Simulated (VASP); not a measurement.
Set up this calculation in VASP 6.6.1, as the native input.

```yaml
Task: single point
Functional: r2SCAN
Potentials_or_basis: VASP PAW PBE potentials, release 64 (Zr_sv, S)
Cutoff: 550 eV
k_mesh: 12 × 12 × 6
Occupations: gaussian, width 0.02 eV
Spin: no spin polarisation
Dipole_correction: no
Further_INCAR_settings: ALGO = Normal; EDIFF = 1e-06; NBANDS = 19
```

The system is ZrS2.

```xyz
3
Lattice="3.7279 -0.0006 0.0000 -1.8644 3.1905 0.0000 0.0000 0.0000 6.0867" Properties=species:S:1:pos:R:3 pbc="T T T"
Zr    0.0000    0.0000    0.0000
S     1.8640    1.0580    4.6569
S    -0.0005    2.1319    1.4298
```

These files were run (other wordings do the same):

POSCAR

```
ZrS2
1.0
    3.7279135105     -0.0005740238      0.0000000000
   -1.8644477220      3.1904788339      0.0000000000
    0.0000000000      0.0000000000      6.0866800595
Zr S
1 2
Direct
    0.0000000000      0.0000000000      0.0000000000
    0.6659103852      0.3317346939      0.7650997166
    0.3340896148      0.6682653061      0.2349002834
```

INCAR.step1

```
  PREC = Accurate
  ENCUT = 550
  ISMEAR = 0
  SIGMA = 0.02
  LREAL = F
  LASPH = T
  NELM = 120
  NBANDS = 19
  GGA = PE
  ALGO = Normal
  EDIFF = 1E-5
  LWAVE = T
  LCHARG = F
  GGA_COMPAT = F
```

INCAR.step2

```
  PREC = Accurate
  ENCUT = 550
  EDIFF = 1E-6
  ISMEAR = 0
  SIGMA = 0.02
  LREAL = F
  LASPH = T
  NELM = 120
  ALGO = Normal
  ISIF = 2
  LWAVE = F
  LCHARG = F
  METAGGA = R2SCAN
  LMIXTAU = T
  NBANDS = 19
  ISTART = 1
  GGA_COMPAT = F
```

KPOINTS

```
regular mesh
0
Gamma
  12 12 6
```

Potentials or basis: VASP PAW PBE potentials, release 64 (Zr_sv, S).

Launch:

```sh
$ cat potpaw_PBE.64/Zr_sv/POTCAR potpaw_PBE.64/S/POTCAR > POTCAR
$ cp INCAR.step1 INCAR
$ mpirun -np 1 vasp_std > vasp.out
$ cp INCAR.step2 INCAR
$ mpirun -np 1 vasp_std > vasp.out
```

Results of the run:

```json
{
  "Pressure": "-0.4 GPa",
  "Band gap on the k mesh": "1.38 eV (least direct gap 1.93 eV)"
}
```

Caveat: the PAW data sets were made with another functional, which shifts forces and pressure a little.

Run time: 44 min on 1 thread of Oxide Virtual Turin-like Processor, on a shared host, peak memory 0.63 GiB.
